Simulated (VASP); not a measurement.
Crystal: Sc.

```xyz
2
Lattice="3.3090 0.0000 0.0000 -1.6545 2.8657 0.0000 0.0000 0.0000 5.2733" Properties=species:S:1:pos:R:3 pbc="T T T"
Sc    0.0000    1.9105    1.3183
Sc    1.6545    0.9552    3.9550
```

```yaml
Program: VASP 6.6.1
Task: relaxation of cell and atoms
Functional: LDA
Potentials_or_basis: VASP PAW LDA potentials, release 64 (Sc_sv)
Cutoff: 600 eV
k_mesh: 16 × 16 × 10
Occupations: fermi-dirac, width 0.1 eV
Spin: no spin polarisation
```

At the start: pressure -5.1 GPa; volume 25.00 Å³/atom.

Task: Where does the relaxation end?

Result: Over 10 steps the energy falls by 42.4 meV/atom and the volume is 22.64 Å³/atom (-9.4 %); space group P6_3/mmc (No. 194, to 0.1 Å) before and after.

The path:
```csv
step,energy change (eV),largest force (eV/Å),pressure (GPa),volume (Å³)
1,0.0000,0.0000,-5.09,50.00
2,-0.0804,0.0000,1.13,44.48
3,-0.0829,0.0000,0.10,45.22
4,-0.0829,0.0000,-0.02,45.31
5,-0.0844,0.0000,-0.06,45.33
6,-0.0848,0.0000,-0.09,45.34
7,-0.0848,0.0000,-0.09,45.34
8,-0.0848,0.0000,-0.09,45.34
9,-0.0848,0.0000,0.04,45.25
10,-0.0849,0.0000,0.00,45.28
```

Final structure:
```cif
data_structure
_symmetry_space_group_name_H-M 'P 1'
_symmetry_Int_Tables_number 1
_cell_length_a 3.2300
_cell_length_b 3.2300
_cell_length_c 5.0115
_cell_angle_alpha 90.000
_cell_angle_beta 90.000
_cell_angle_gamma 120.000
_cell_volume 45.28
loop_
_atom_site_label
_atom_site_type_symbol
_atom_site_fract_x
_atom_site_fract_y
_atom_site_fract_z
_atom_site_occupancy
Sc1 Sc 0.33333 0.66667 0.25000 1
Sc2 Sc 0.66667 0.33333 0.75000 1
```

Run time: the LDA cell relaxation behind this (2 atoms in its input) took 7.5 min of wall time on one MPI rank of Intel Xeon 8481C. Command: `mpirun -np 1 vasp_std > vasp.out`. The host was shared, so the time is rough.
